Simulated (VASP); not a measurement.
The system is AlCN.

```
Al C N
1.0
     3.32757    0.00000    0.00000
    -1.66379    2.88176    0.00000
     0.00000    0.00000    2.77151
Al C N
1 1 1
Direct
  0.00000 0.00000 0.00000
  0.66667 0.33333 0.50000
  0.33333 0.66667 0.50000
```

The cell was generated, and may not be a known phase.

```yaml
Program: VASP 6.6.1
Task: relaxation of cell and atoms
Functional: PBE
Potentials_or_basis: VASP PAW PBE potentials, release 64 (Al, C, N)
Cutoff: 600 eV
k_mesh: 6 × 6 × 6
Occupations: gaussian, width 0.1 eV
Spin: no spin polarisation
```

At the start: pressure -0.6 GPa; volume 8.86 Å³/atom.

**Question.** Where does the relaxation end?

**Answer.** Over 4 steps the energy falls by 3.4 meV/atom and the volume is 8.87 Å³/atom (+0.2 %); space group P-6m2 (No. 187, to 0.1 Å) before and after.

The path:
```
step  energy change (eV)  largest force (eV/Å)  pressure (GPa)  volume (Å³)
   1              0.0000                0.0000           -0.63        26.58
   2             -0.0087                0.0000            1.26        26.44
   3             -0.0100                0.0000            0.72        26.48
   4             -0.0102                0.0000           -0.14        26.62
```

Final structure:
```yaml
crystal:
  lattice:
    - [3.30710, 0.00000, 0.00000]
    - [-1.65355, 2.86403, 0.00000]
    - [0.00000, 0.00000, 2.81019]
  atoms:
    - { symbol: Al, position: [0.00000, 0.00000, 0.00000] }
    - { symbol: C, position: [0.66667, 0.33333, 0.50000] }
    - { symbol: N, position: [0.33333, 0.66667, 0.50000] }
```

Caveat: the k points lie up to 0.37 Å⁻¹ apart in the final cell, too coarse for converged energies and pressures of a metal.

Timing: the PBE cell relaxation behind this (3 atoms in its input) needed 31 s of wall time on one MPI rank of Intel Xeon 8481C. The command was `mpirun -np 1 vasp_std > vasp.out`. The host was shared with other jobs.
